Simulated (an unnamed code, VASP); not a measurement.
**One calculation of CoO, two programs**

```xyz
2
Lattice="-1.4979 1.4979 2.0931 1.4979 -1.4979 2.0931 1.4979 1.4979 -2.0931" Properties=species:S:1:pos:R:3 pbc="T T T"
Co    0.0000    0.0000    0.0000
O     0.0000    0.0000    2.0931
```

Alike in both runs: task single point; functional LDA; k mesh 11 × 11 × 11; collinear spin.

|  | VASP | unnamed code |
| --- | --- | --- |
| version | VASP 6.6.1 | unnamed code |
| potentials or method | VASP PAW LDA potentials, release 64 (Co, O), cutoff 600 eV | all-electron (LAPW or listed datasets) |
| occupations | methfessel-paxton of order 1, width 0.15 eV | cold, width 0.15 eV |

The unnamed code gave:

| Item | Value |
| --- | --- |
| net moment per atom (μB) | 1.41 |
| size of the moment on the site where the two differ most (μB) | 2.47 |

Question: Estimate VASP's values.

Answer: net moment per atom (μB): 1.28; size of the moment on the site where the two differ most (μB): 2.25.

The net moments are unlike, so the other rows may belong to different states. LDA's correlation is that of Perdew and Zunger in VASP and of Perdew and Wang (1992) in the unnamed code. Site moments also hang on the region over which each program counts them. The unnamed code ran all-electron here, and VASP with PAW potentials. The unnamed code's warnings: stability check not made.

How long it took:

- unnamed code: 68 s of wall time on 1 thread of an Arm Neoverse V1.

Each run was timed once on a host shared with other jobs, which can slow it. A run may also have computed things that aren't shown. The unnamed code was a development build.
